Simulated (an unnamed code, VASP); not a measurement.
# One calculation of AlN, two programs

Contents of INCAR:

```
SYSTEM = AlN
ALGO = Normal
DIPOL = 0.5 0.5 0.500
EDIFF = 1E-6
ENCUT = 520
GGA = PE
GGA_COMPAT = .False.
IDIPOL = 3
ISIF = 2
ISMEAR = 0
IVDW = 12
LASPH = .True.
LCHARG = .False.
LDIPOL = .True.
LREAL = .False.
LWAVE = .False.
NBANDS = 11
NELM = 120
NELMDL = -8
PREC = Accurate
SIGMA = 0.02
```

The input KPOINTS:

```
k-points
0
Gamma
  9 9 1
  0 0 0
```

Contents of POSCAR:

```
AlN
1.0
    3.0770000000      0.0000000000      0.0000000000
   -1.5385000000      2.6647601674      0.0000000000
    0.0000000000      0.0000000000     28.0000000000
Al N
1 1
Direct
    0.3333333333      0.6666666667      0.5025535714
    0.6666666667      0.3333333333      0.4974464286
```

Input for the unnamed code:

```yaml
crystal:
  lattice:
    - [3.077, 0.0, 0.0]
    - [-1.5385, 2.6647601674, 0.0]
    - [0.0, 0.0, 28.0]
  atoms:
    - { symbol: Al, position: [0.3333333333, 0.6666666667, 0.5025535714] }
    - { symbol: "N", position: [0.6666666667, 0.3333333333, 0.4974464286] }
  periodic: [true, true, false]
basis:
  ecutwfc: 420
kpoints:
  mp_grid: { grid: [9, 9, 1] }
hamiltonian:
  xc: pbe
  dispersion: d3bj
scf:
  occupations: { method: gaussian, width: 0.02 }
output:
  forces: true
  stress: true
  eigenvalues: true
```

Alike in both runs: task single point; functional PBE; dispersion D3(BJ); k mesh 9 × 9 × 1; occupations gaussian, width 0.02 eV; no spin polarisation.

|  | VASP | unnamed code |
| --- | --- | --- |
| version | VASP 6.6.1 | unnamed code |
| potentials or method | VASP PAW PBE potentials, release 64 (Al, N) | scalar-relativistic, plane waves, PAW |
| plane-wave cutoff (eV) | 520 | 420 |
| valence electrons in the cell | 8 | 8 |

```tsv
	VASP	unnamed code	unnamed code less VASP
gap on the k mesh at the Fermi level (eV)	2.83	2.83	+0.001
least direct gap on the mesh (eV)	3.44	3.44	+0.002
rms of the force components (eV/Å)	0.452	0.447	-0.0048
```

Atom by atom the forces differ by 0.005 eV/Å (rms over components).

Run times:

|  | unnamed code | VASP |
| --- | --- | --- |
| wall time | 3.3 s | not given |
| run on | 1 thread | 1 core |
| processor | Arm Neoverse V1 | Intel Xeon 8259CL |
| launch command | `dft run input.yaml --threads 1 --pin off --max-ram 3072MiB --backend cpu --events-out ev --progress --plain --runs-dir out` | `mpirun -np 1 vasp_std > vasp.out` |

Each run was timed once on a host shared with other jobs, which can slow it. A time includes anything else that the run computed. The unnamed code was a development build. These times show the scale of the cost.
